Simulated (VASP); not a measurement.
# LaN in VASP: single point with PBE

Aim: the single point of LaN with PBE.

All numbers are computed with VASP 6.6.1; they aren't measurements. Logs are shortened: lines on timing, memory, paths and dates and some standing lists are left out, and cuts for length are marked.

### Step 1. The cell of the first run

The cell holds a slab with vacuum, 10 atoms: a = 3.745 Å, b = 3.722 Å, c = 27.075 Å, α = 90.00°, β = 90.00°, γ = 119.26°.

### Step 2. Single point, PBE

INCAR

```
PREC = Accurate ; ENCUT = 520
EDIFF = 1E-6 ; ISMEAR = 1
SIGMA = 0.1444 ; LREAL = False
LASPH = True ; NELM = 200
ALGO = Normal ; ISIF = 2
LWAVE = False ; LCHARG = False
GGA = PE ; NBANDS = 51
GGA_COMPAT = False ; LMAXMIX = 6
NELMDL = -8
```

KPOINTS

```
regular mesh
0
Gamma
  6 6 1
```

POSCAR

```
LaN
1.0
    3.7451650000      0.0000000000      0.0000000000
   -1.8194140000      3.2468700000      0.0000000000
    0.0000000000      0.0000000000     27.0752970000
N La
5 5
Direct
    0.2744380000      0.7936000000      0.0864880000
    0.9261350000      0.1477850000      0.1919640000
    0.5506630000      0.3646100000      0.3063250000
    0.1962530000      0.6983390000      0.4125420000
    0.8547410000      0.0340110000      0.5430310000
    0.9861490000      0.0855520000      0.0290180000
    0.7318780000      0.5059980000      0.1370770000
    0.2631370000      0.7208280000      0.2485430000
    0.8287090000      0.9617680000      0.3706060000
    0.5080860000      0.3797110000      0.4695210000
```

Potentials or basis: VASP PAW PBE potentials, release 64 (N, La).

On the command line:

```sh
$ cat potpaw_PBE.64/N/POTCAR potpaw_PBE.64/La/POTCAR > POTCAR
$ mpirun -np 1 vasp_std > vasp.out
```

OUTCAR:

```text
PREC = Accurate
   ENCUT = 520
   EDIFF = 1E-6
   ISMEAR = 1
   LREAL = False
   LASPH = True
   NELM = 200
   ISIF = 2
   GGA = PE
   NELMDL = -8

 ion  position               nearest neighbor table
   1  0.274  0.794  0.086-   7 2.24   6 2.43   7 2.72
   2  0.926  0.148  0.192-   7 2.34   8 2.42   7 2.60   8 2.68
   3  0.551  0.365  0.306-   8 2.60   9 2.61   8 2.61
   4  0.196  0.698  0.413-   9 2.34   9 2.36  10 2.55   9 2.65  10 2.70  10 2.73
   5  0.855  0.034  0.543-
   6  0.986  0.086  0.029-   1 2.43   7 3.48   7 3.66
   7  0.732  0.506  0.137-   1 2.24   2 2.34   2 2.60   1 2.72   6 3.48   8 3.49   6 3.66
   8  0.263  0.721  0.249-   2 2.42   3 2.60   3 2.61   2 2.68   7 3.49
   9  0.829  0.962  0.371-   4 2.34   4 2.36   3 2.61   4 2.65  10 3.28  10 3.49  10 3.59
  10  0.508  0.380  0.470-   4 2.55   4 2.70   4 2.73   9 3.28   9 3.49   9 3.59

  Warning from LATTYP: Monoclinic adjustment (A1->A3, A2->A1, A3->A2)!
  LATTYP: Found a simple monoclinic cell.
 ALAT       =     3.7218855571
 B/A-ratio  =     7.2746183579
 C/A-ratio  =     1.0062547444
 COS(beta)  =    -0.4888420055

  Lattice vectors:

 A1 = (  -1.8194140000,   3.2468700000,   0.0000000000)
 A2 = (   0.0000000000,   0.0000000000,  27.0752970000)
 A3 = (   3.7451650000,   0.0000000000,   0.0000000000)

Analysis of symmetry for initial positions (statically):
=====================================================================
 Subroutine PRICEL returns:
 Original cell was already a primitive cell.

 Routine SETGRP: Setting up the symmetry group for a
 simple monoclinic supercell.

 Subroutine GETGRP returns: Found  1 space group operations
 (whereof  1 operations were pure point group operations)
 out of a pool of  4 trial point group operations.

The static configuration has the point symmetry C_1 .

Analysis of symmetry for dynamics (positions and initial velocities):
=====================================================================
 Subroutine PRICEL returns:
 Original cell was already a primitive cell.

 Routine SETGRP: Setting up the symmetry group for a
 simple monoclinic supercell.

 Subroutine GETGRP returns: Found  1 space group operations
 (whereof  1 operations were pure point group operations)
 out of a pool of  4 trial point group operations.

The dynamic configuration has the point symmetry C_1 .

 Subroutine INISYM returns: Found  1 space group operations
 (whereof  1 operations are pure point group operations),
 and found     1 'primitive' translations

----------------------------------------------------------------------------------------

                                     Primitive cell

  volume of cell :     329.2373

  direct lattice vectors                    reciprocal lattice vectors
     3.745165000  0.000000000  0.000000000     0.267010933  0.149622076  0.000000000
    -1.819414000  3.246870000  0.000000000     0.000000000  0.307988925  0.000000000
     0.000000000  0.000000000 27.075297000     0.000000000  0.000000000  0.036934036

  length of vectors
     3.745165000  3.721885557 27.075297000     0.306074507  0.307988925  0.036934036

  position of ions in fractional coordinates (direct lattice)
     0.274438000  0.793600000  0.086488000
     0.926135000  0.147785000  0.191964000
     0.550663000  0.364610000  0.306325000
     0.196253000  0.698339000  0.412542000
     0.854741000  0.034011000  0.543031000
     0.986149000  0.085552000  0.029018000
     0.731878000  0.505998000  0.137077000
     0.263137000  0.720828000  0.248543000
     0.828709000  0.961768000  0.370606000
     0.508086000  0.379711000  0.469521000

  ion indices of the primitive-cell ions
   primitive index   ion index
                 1           1
                 2           2
                 3           3
                 4           4
                 5           5
                 6           6
                 7           7
                 8           8
                 9           9
                10          10

----------------------------------------------------------------------------------------

 KPOINTS: regular mesh

Automatic generation of k-mesh.
 Grid dimensions read from file:
 generate k-points for:    6    6    1

 Generating k-lattice:

  Cartesian coordinates                     Fractional coordinates (reciprocal lattice)
     0.044501822  0.024937013  0.000000000     0.166666667  0.000000000  0.000000000
     0.000000000  0.051331487  0.000000000     0.000000000  0.166666667  0.000000000
     0.000000000  0.000000000  0.036934036     0.000000000  0.000000000  1.000000000

  Length of vectors
     0.051012418  0.051331487  0.036934036

  Shift w.r.t. Gamma in fractional coordinates (k-lattice)
     0.000000000  0.000000000  0.000000000

 Subroutine IBZKPT returns following result:
 ===========================================

 Found     20 irreducible k-points:

 Following reciprocal coordinates:
            Coordinates               Weight
  0.000000  0.000000  0.000000      1.000000
  0.166667  0.000000  0.000000      2.000000
  0.333333 -0.000000  0.000000      2.000000
  0.500000  0.000000  0.000000      1.000000
  0.000000  0.166667  0.000000      2.000000
  0.166667  0.166667  0.000000      2.000000
[... 12 lines left out ...]
  0.333333  0.500000  0.000000      2.000000
  0.500000  0.500000  0.000000      1.000000
   k-points           NKPTS =     20   k-points in BZ     NKDIM =     20   number of bands    NBANDS=     51
   number of dos      NEDOS =    301   number of ions     NIONS =     10
   total plane-waves  NPLWV = 164640
   dimension x,y,z NGX =    28 NGY =   28 NGZ =  210
   dimension x,y,z NGXF=    56 NGYF=   56 NGZF=  420
   ions per type =               5   5
   NGX,Y,Z   is equivalent  to a cutoff of  12.43, 12.51, 12.89 a.u.
   NGXF,Y,Z  is equivalent  to a cutoff of  24.86, 25.01, 25.79 a.u.
 SYSTEM =  unknown system
   PREC   = accura    normal or accurate (medium, high low for compatibility)
   ISTART =      0    job   : 0-new  1-cont  2-samecut
   ICHARG =      2    charge: 1-file 2-atom 10-const
   ISPIN  =      1    spin polarized calculation?
   LNONCOLLINEAR =      F non collinear calculations
   LSORBIT =      F    spin-orbit coupling
   LASPH  =      T    aspherical Exc in radial PAW
   ENCUT  =  520.0 eV  38.22 Ry    6.18 a.u.   6.96  6.92 50.34*2*pi/ulx,y,z
   NELM   =    200;   NELMIN=  2; NELMDL= -8     # of ELM steps
   EDIFF  = 0.1E-05   stopping-criterion for ELM
   LREAL  =      F    real-space projection
   EDIFFG = 0.1E-04   stopping-criterion for IOM
   NSW    =      0    number of steps for IOM
   IBRION =     -1    ionic relax: 0-MD 1-quasi-New 2-CG
   NFREE  =      0    steps in history (QN), initial steepest desc. (CG)
   ISIF   =      2    stress and relaxation
   ISYM   =      2    0-nonsym 1-usesym 2-fastsym
   POTIM  = 0.5000    time-step for ionic-motion
   TEBEG  =    0.0;   TEEND  =   0.0 temperature during run
   PSTRESS=    0.0 pullay stress
   NELECT =      80.0000    total number of electrons
   NUPDOWN=      -1.0000    fix difference up-down
   EMIN   =  10.00;   EMAX   =-10.00  energy-range for DOS
   EFERMI =   0.00;   METHOD = LEGACY
   ISMEAR =     1;   SIGMA  =   0.14  broadening in eV -4-tet -1-fermi 0-gaus
   EFERMI_NEDOS =   21; number of points for ismear=-14 and -15
   IALGO  =     38    algorithm
   IMIX   =      4    mixing-type and parameters
     AMIX     =   0.40;   BMIX     =  1.00
     AMIX_MAG =   1.60;   BMIX_MAG =  1.00
  volume/ion in A,a.u.               =      32.92       222.18
  Fermi-wavevector in a.u.,A,eV,Ry     =   1.021571  1.930489 14.199133  1.043607
  Thomas-Fermi vector in A             =   2.155203
   LORBIT       =      0    0 simple, 1 ext, 2 COOP (PROOUT), +10 PAW based schemes
   GGA     = PE    functional components
   LHFCALC =     F    Hartree Fock is set to
   AEXX    =    0.0000 exact exchange contribution
   IVDW    =     0    specifies the selected vdW correction
   LEPSILON=     F    determine dielectric tensor
   LRPA    =     F    only Hartree local field effects (RPA)
 non-spin polarized calculation
 Methfessel and Paxton  Order N= 1 SIGMA  =   0.14
  energy-cutoff  :      520.00
  volume of cell :      329.24
 maximum number of plane-waves:      8910
   NGX = 13   NGY = 13   NGZ =101

 number of electron      79.9999999 magnetization

 Free energy of the ion-electron system (eV)
  ---------------------------------------------------
  ext. energy  EPLUGINS =         0.00000000
  ---------------------------------------------------
  free energy    TOTEN  =       -71.14369254 eV

  energy without entropy =      -71.13491053  energy(sigma->0) =      -71.14076521

 E-fermi :   2.5267     XC(G=0):  -6.7572

 val. band max:        2.5089717077   @ k =   0.0000   0.5000   0.0000
 cond. band min:       2.5370257416   @ k =   0.0000   0.3333   0.0000
 fundamental gap:      0.0280540339
 Fermi energy:         2.5267123164

 k-point     1 :       0.0000    0.0000    0.0000
  band No.  band energies     occupation
      1     -30.5299      2.00000
      2     -29.6396      2.00000
      3     -28.8185      2.00000
      4     -28.6472      2.00000
      5     -28.5379      2.00000
      6     -15.0656      2.00000
[... 43 lines left out ...]
     50       4.5408     -0.00000
     51       4.5823     -0.00000

 k-point     2 :       0.1667    0.0000    0.0000
  band No.  band energies     occupation
      1     -30.4969      2.00000
      2     -29.6018      2.00000
      3     -28.7730      2.00000
      4     -28.6164      2.00000
      5     -28.5034      2.00000
      6     -14.9930      2.00000
[... 964 lines left out ...]
 k-point    20 :       0.5000    0.5000    0.0000
  band No.  band energies     occupation
      1     -30.3802      2.00000
      2     -29.4760      2.00000
      3     -28.6222      2.00000
      4     -28.5135      2.00000
      5     -28.3796      2.00000
      6     -15.2902      2.00000
[... 43 lines left out ...]
     50       4.5885     -0.00000
     51       4.6976     -0.00000

------------------------ aborting loop because EDIFF is reached ----------------------------------------

  FORCE on cell =-STRESS in cart. coord.  units (eV):
  Direction    XX          YY          ZZ          XY          YZ          ZX
  --------------------------------------------------------------------------------------
  -------------------------------------------------------------------------------------
  Total        4.8176506      1.6254727      0.4873115      0.8615131     -1.5201194     -0.3868490
  in kB       23.4442742      7.9100854      2.3714184      4.1924067     -7.3974015     -1.8825345
  external PRESSURE =      11.2419260 kB  Pullay stress =       0.0000000 kB

 VOLUME and BASIS-vectors are now :
 -----------------------------------------------------------------------------
  energy-cutoff  :      520.00
  volume of cell :      329.24
      direct lattice vectors                 reciprocal lattice vectors
     3.745165000  0.000000000  0.000000000     0.267010933  0.149622076  0.000000000
    -1.819414000  3.246870000  0.000000000     0.000000000  0.307988925  0.000000000
     0.000000000  0.000000000 27.075297000     0.000000000  0.000000000  0.036934036

 POSITION                                       TOTAL-FORCE (eV/Angst)
 -----------------------------------------------------------------------------------
     -0.41607      2.57672      2.34169         0.942980      0.905667     -2.337356
      3.19965      0.47984      5.19748         0.241229     -0.792424      0.036750
      1.39895      1.18384      8.29384        -0.067666      0.418603     -0.242381
     -0.53557      2.26742     11.16970         0.207541     -0.487714      1.749169
      3.13927      0.11043     14.70273         0.056020     -0.027953     -2.852652
      3.53764      0.27778      0.78567         0.345028      0.047524      0.436476
      1.82038      1.64291      3.71140        -1.861584     -0.823465      1.109452
     -0.32599      2.34043      6.72938         0.321630      0.281942      1.916246
      1.35380      3.12274     10.03427        -0.146359      0.778395     -4.024473
      1.21201      1.23287     12.71242        -0.038820     -0.300574      4.208770
 -----------------------------------------------------------------------------------
    total drift:                                0.001307     -0.000636     -0.000696

  FREE ENERGIE OF THE ION-ELECTRON SYSTEM (eV)
  ---------------------------------------------------
  free  energy   TOTEN  =       -71.1436925447 eV

  energy  without entropy=      -71.1349105303  energy(sigma->0) =      -71.14076521
```

Run time: 26 min. Hardware: 1 thread of Oxide Virtual Turin-like, shared host; peak memory 0.54 GiB.

What came out:

- Free energy: -71.1437 eV
- Largest force: 4.220 eV/Å
- Band gap on the k mesh: zero (bands 40 and 41 overlap by 0.27 eV)

Forces in eV/Å, atoms in the order of the input:
```
N    0.943  0.906 -2.337
N    0.241 -0.792  0.037
N   -0.068  0.419 -0.242
N    0.208 -0.488  1.749
N    0.056 -0.028 -2.853
La   0.345  0.048  0.436
La  -1.862 -0.823  1.109
La   0.322  0.282  1.916
La  -0.146  0.778 -4.024
La  -0.039 -0.301  4.209
```

Caveat: there is no dipole correction, which matters where the two faces differ; spin-orbit coupling is left out, which moves the levels of the heavy elements.

The gap in the log of VASP goes by the Fermi energy; the results here count the filled bands.